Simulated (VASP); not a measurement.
Here is a VASP 6.6.1 calculation.

File INCAR:

```
PREC = Accurate
ENCUT = 500
EDIFF = 1E-6
ISMEAR = 1
SIGMA = 0.1
LREAL = F
LASPH = T
NELM = 200
ALGO = Normal
ISIF = 2
LWAVE = F
LCHARG = F
LNONCOLLINEAR = T
MAGMOM = 0 0 0
LORBIT = 11
LSORBIT = T
GGA_COMPAT = F
LORBMOM = T
LMAXMIX = 4
NBANDS = 21
```

Contents of KPOINTS:

```
Automatic mesh
0
Gamma
  9 9 9
```

File POSCAR:

```
Hf
1.0
    0.0000000000      2.2200000000      2.2200000000
    2.2200000000      0.0000000000      2.2200000000
    2.2200000000      2.2200000000      0.0000000000
Hf
1
Direct
    0.0000000000      0.0000000000      0.0000000000
```

Potentials or basis: VASP PAW LDA potentials, release 64 (Hf_pv).

Run with:

```console
$ cat potpaw_LDA.64/Hf_pv/POTCAR > POTCAR
$ mpirun -np 1 vasp_ncl > vasp.out
```

Task: What does it give for the pressure?

Result: -5.5 GPa.

Task: Estimate the net moment.

Result: 0.00 μB per cell.

Moments on the atoms (μB; x, y, z):
```
Hf  0.00 0.00 0.00
```

Caveat: the cell stands under tension.

Cost: the LDA single point with spin-orbit coupling behind this took 41 s (wall time) on one MPI rank of AMD EPYC 7R43 (Zen 3). The host was shared with other jobs.
